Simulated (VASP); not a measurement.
# GaAs (gw) (R3m) in VASP: single point with PBEsol

Aim: the single point of GaAs (gw) with PBEsol.

Everything below comes from runs of VASP 6.6.1. Logs are shortened: lines on timing, memory, paths and dates and some standing lists are left out, and cuts for length are marked.

## Step 1: The cell of the first run

It takes space group R3m (No. 160, trigonal). The conventional cell has a = 3.942 Å, b = 3.942 Å, c = 9.870 Å, α = 90.00°, β = 90.00°, γ = 120.00°. Within 3.2 Å of Ga (site symmetry 3m) lie 4 As at 2.43 to 2.45 Å. As (site symmetry 3m) has 4 Ga at 2.43 to 2.45 Å within 3.2 Å.

## Step 2: Single point, PBEsol

Contents of INCAR:

```
  PREC = Accurate
  ENCUT = 500
  EDIFF = 1E-6
  ISMEAR = 0
  SIGMA = 0.01
  LREAL = False
  LASPH = True
  NELM = 120
  ALGO = Normal
  ISIF = 2
  LWAVE = False
  LCHARG = False
  GGA = PS
  NBANDS = 16
  GGA_COMPAT = False
```

Contents of KPOINTS:

```
regular mesh
0
Gamma
  6 6 6
```

Contents of POSCAR:

```
GaAs
1.0
    0.0415009862      2.8285765211      2.8285765211
    2.8285765211      0.0415009862      2.8285765211
    2.8285765211      2.8285765211      0.0415009862
Ga As
1 1
Direct
    0.0010514757      0.0010514757      0.0010514757
    0.2489485243      0.2489485243      0.2489485243
```

Potentials or basis: VASP PAW PBE potentials, release 64 (Ga_d, As).

Launch:

```
cat potpaw_PBE.64/Ga_d/POTCAR potpaw_PBE.64/As/POTCAR > POTCAR
mpirun -np 1 vasp_std > vasp.out
```

OUTCAR:

```text
PREC = Accurate
   ENCUT = 500
   EDIFF = 1E-6
   ISMEAR = 0
   LREAL = False
   LASPH = True
   NELM = 120
   ISIF = 2
   GGA = PS

 ion  position               nearest neighbor table
   1  0.001  0.001  0.001-   2 2.43   2 2.43   2 2.43   2 2.45
   2  0.249  0.249  0.249-   1 2.43   1 2.43   1 2.43   1 2.45

  LATTYP: Found a trigonal (rhomboedric) cell.
 ALAT       =     4.0004265527
 COS(alpha) =     0.5146166490

  Lattice vectors:

 A1 = (   0.0415009862,   2.8285765211,   2.8285765211)
 A2 = (   2.8285765211,   0.0415009862,   2.8285765211)
 A3 = (   2.8285765211,   2.8285765211,   0.0415009862)

Analysis of symmetry for initial positions (statically):
=====================================================================
 Subroutine PRICEL returns:
 Original cell was already a primitive cell.

 Routine SETGRP: Setting up the symmetry group for a
 trigonal (rhombohedral) supercell.

 Subroutine GETGRP returns: Found  6 space group operations
 (whereof  6 operations were pure point group operations)
 out of a pool of 12 trial point group operations.

The static configuration has the point symmetry C_3v.

Analysis of symmetry for dynamics (positions and initial velocities):
=====================================================================
 Subroutine PRICEL returns:
 Original cell was already a primitive cell.

 Routine SETGRP: Setting up the symmetry group for a
 trigonal (rhombohedral) supercell.

 Subroutine GETGRP returns: Found  6 space group operations
 (whereof  6 operations were pure point group operations)
 out of a pool of 12 trial point group operations.

The dynamic configuration has the point symmetry C_3v.

 Subroutine INISYM returns: Found  6 space group operations
 (whereof  6 operations are pure point group operations),
 and found     1 'primitive' translations

----------------------------------------------------------------------------------------

                                     Primitive cell

  volume of cell :      44.2659

  direct lattice vectors                    reciprocal lattice vectors
     0.041500986  2.828576521  2.828576521    -0.180706009  0.178093021  0.178093021
     2.828576521  0.041500986  2.828576521     0.178093021 -0.180706009  0.178093021
     2.828576521  2.828576521  0.041500986     0.178093021  0.178093021 -0.180706009

  length of vectors
     4.000426553  4.000426553  4.000426553     0.309982113  0.309982113  0.309982113

[... 74 lines left out ...]
   ISPIN  =      1    spin polarized calculation?
   LNONCOLLINEAR =      F non collinear calculations
   LSORBIT =      F    spin-orbit coupling
   LASPH  =      T    aspherical Exc in radial PAW
   ENCUT  =  500.0 eV  36.75 Ry    6.06 a.u.   7.29  7.29  7.29*2*pi/ulx,y,z
   NELM   =    120;   NELMIN=  2; NELMDL= -5     # of ELM steps
   EDIFF  = 0.1E-05   stopping-criterion for ELM
   LREAL  =      F    real-space projection
   EDIFFG = 0.1E-04   stopping-criterion for IOM
   NSW    =      0    number of steps for IOM
   IBRION =     -1    ionic relax: 0-MD 1-quasi-New 2-CG
   NFREE  =      0    steps in history (QN), initial steepest desc. (CG)
   ISIF   =      2    stress and relaxation
   ISYM   =      2    0-nonsym 1-usesym 2-fastsym
   POTIM  = 0.5000    time-step for ionic-motion
   TEBEG  =    0.0;   TEEND  =   0.0 temperature during run
   PSTRESS=    0.0 pullay stress
   NELECT =      18.0000    total number of electrons
   NUPDOWN=      -1.0000    fix difference up-down
   EMIN   =  10.00;   EMAX   =-10.00  energy-range for DOS
   EFERMI =   0.00;   METHOD = LEGACY
   ISMEAR =     0;   SIGMA  =   0.01  broadening in eV -4-tet -1-fermi 0-gaus
   EFERMI_NEDOS =   21; number of points for ismear=-14 and -15
   IALGO  =     38    algorithm
   IMIX   =      4    mixing-type and parameters
     AMIX     =   0.40;   BMIX     =  1.00
     AMIX_MAG =   1.60;   BMIX_MAG =  1.00
  volume/ion in A,a.u.               =      22.13       149.36
  Fermi-wavevector in a.u.,A,eV,Ry     =   1.212856  2.291965 20.014423  1.471019
  Thomas-Fermi vector in A             =   2.348326
   LORBIT       =      0    0 simple, 1 ext, 2 COOP (PROOUT), +10 PAW based schemes
   GGA     = PS    functional components
   LHFCALC =     F    Hartree Fock is set to
   AEXX    =    0.0000 exact exchange contribution
   IVDW    =     0    specifies the selected vdW correction
   LEPSILON=     F    determine dielectric tensor
   LRPA    =     F    only Hartree local field effects (RPA)
 non-spin polarized calculation
 Gauss-broadening in eV      SIGMA  =   0.01
  energy-cutoff  :      500.00
  volume of cell :       44.27
 maximum number of plane-waves:      1132
 NGX is ok and might be reduce to    30
   NGX = 15   NGY = 15   NGZ = 15

 number of electron      18.0000007 magnetization

 Free energy of the ion-electron system (eV)
  ---------------------------------------------------
  ext. energy  EPLUGINS =         0.00000000
  ---------------------------------------------------
  free energy    TOTEN  =        -9.05450882 eV

  energy without entropy =       -9.05450882  energy(sigma->0) =       -9.05450882

 E-fermi :   4.1480     XC(G=0):  -9.8611

 val. band max:        4.0717285441   @ k =   0.0000   0.0000   0.0000
 cond. band min:       4.5988690498   @ k =   0.0000   0.0000   0.0000
 fundamental gap:      0.5271405057
 Fermi energy:         4.1479690914

 k-point     1 :       0.0000    0.0000    0.0000
  band No.  band energies     occupation
      1     -10.8181      2.00000
      2     -10.8180      2.00000
      3     -10.8180      2.00000
      4     -10.7332      2.00000
      5     -10.7332      2.00000
      6      -8.8945      2.00000
[... 433 lines left out ...]
      3     -10.7695      2.00000
      4     -10.7496      2.00000
      5     -10.7255      2.00000
      6      -6.2292      2.00000
[... 8 lines left out ...]
     15      16.2762      0.00000
     16      17.3936      0.00000

 [... further k-points ...]
[... 5 lines left out ...]
  --------------------------------------------------------------------------------------
  -------------------------------------------------------------------------------------
  Total        0.5158642      0.5158642      0.5158642     -0.2341766     -0.2341766     -0.2341766
  in kB       18.6713715     18.6713715     18.6713715     -8.4758717     -8.4758717     -8.4758717
  external PRESSURE =      18.6713715 kB  Pullay stress =       0.0000000 kB

 VOLUME and BASIS-vectors are now :
 -----------------------------------------------------------------------------
  energy-cutoff  :      500.00
  volume of cell :       44.27
      direct lattice vectors                 reciprocal lattice vectors
     0.041500986  2.828576521  2.828576521    -0.180706009  0.178093021  0.178093021
     2.828576521  0.041500986  2.828576521     0.178093021 -0.180706009  0.178093021
     2.828576521  2.828576521  0.041500986     0.178093021  0.178093021 -0.180706009

 POSITION                                       TOTAL-FORCE (eV/Angst)
 -----------------------------------------------------------------------------------
      0.00599      0.00599      0.00599        -0.001941     -0.001941     -0.001941
      1.41867      1.41867      1.41867         0.001941      0.001941      0.001941
 -----------------------------------------------------------------------------------
    total drift:                                0.000082      0.000082      0.000081

  FREE ENERGIE OF THE ION-ELECTRON SYSTEM (eV)
  ---------------------------------------------------
  free  energy   TOTEN  =        -9.0545088180 eV

  energy  without entropy=       -9.0545088180  energy(sigma->0) =       -9.05450882
```

OSZICAR:

```text
N       E                     dE             d eps       ncg     rms          rms(c)
DAV:   1     0.819576153375E+02    0.81958E+02   -0.87849E+03  1072   0.153E+03
DAV:   2    -0.266295027547E+01   -0.84621E+02   -0.80392E+02  1168   0.315E+02
DAV:   3    -0.917016758268E+01   -0.65072E+01   -0.64891E+01  1288   0.663E+01
DAV:   4    -0.926522533312E+01   -0.95058E-01   -0.95048E-01  1256   0.896E+00
DAV:   5    -0.926645177328E+01   -0.12264E-02   -0.12264E-02  1272   0.930E-01    0.301E+00
DAV:   6    -0.909070771904E+01    0.17574E+00   -0.22988E-01  1600   0.949E+00    0.178E+00
DAV:   7    -0.905605782803E+01    0.34650E-01   -0.64299E-02  1520   0.214E+00    0.539E-01
DAV:   8    -0.905428654038E+01    0.17713E-02   -0.10139E-02  1296   0.115E+00    0.116E-01
DAV:   9    -0.905445470857E+01   -0.16817E-03   -0.72361E-04  1280   0.324E-01    0.421E-02
DAV:  10    -0.905448765703E+01   -0.32948E-04   -0.55929E-05  1448   0.799E-02    0.225E-02
DAV:  11    -0.905450881729E+01   -0.21160E-04   -0.23917E-05  1120   0.507E-02    0.298E-03
DAV:  12    -0.905450881799E+01   -0.69758E-09   -0.10057E-06  1032   0.162E-02
   1 F= -.90545088E+01 E0= -.90545088E+01  d E =-.297921E-29
```

Run time: 10 s. Hardware: 1 thread of Intel Xeon 6975P-C (Granite Rapids), shared host; peak memory 0.17 GiB.

What came out:

```yaml
Free_energy: -9.0545 eV
Pressure: 1.9 GPa
Largest_force: 0.003 eV/Å
Band_gap_on_the_k_mesh: 0.53 eV, direct
```

Forces on the atoms (eV/Å):
```
Ga  -0.002 -0.002 -0.002
As   0.002  0.002  0.002
```

Levels at points of the mesh, in eV from the valence-band top:
```tsv
k point	band 5	band 6	band 7	band 8	band 9	band 10	band 11	band 12	band 13	band 14
(0.00, 0.00, 0.00)	-14.80	-12.97	-0.19	0.00	0.00	0.53	3.49	3.71	3.71	7.39
(0.50, 0.00, 0.00)	-14.80	-11.09	-6.85	-1.33	-1.23	0.84	4.45	4.53	7.49	10.37
(0.50, 0.50, 0.00)	-14.79	-10.35	-7.02	-2.92	-2.75	1.19	1.54	10.17	10.18	11.06
(0.50, 0.50, 0.50)	-14.80	-11.21	-6.91	-1.13	-1.13	1.14	4.63	4.63	7.65	10.23
```

Caveat: the PAW data sets were made with another functional, which shifts forces and pressure a little.
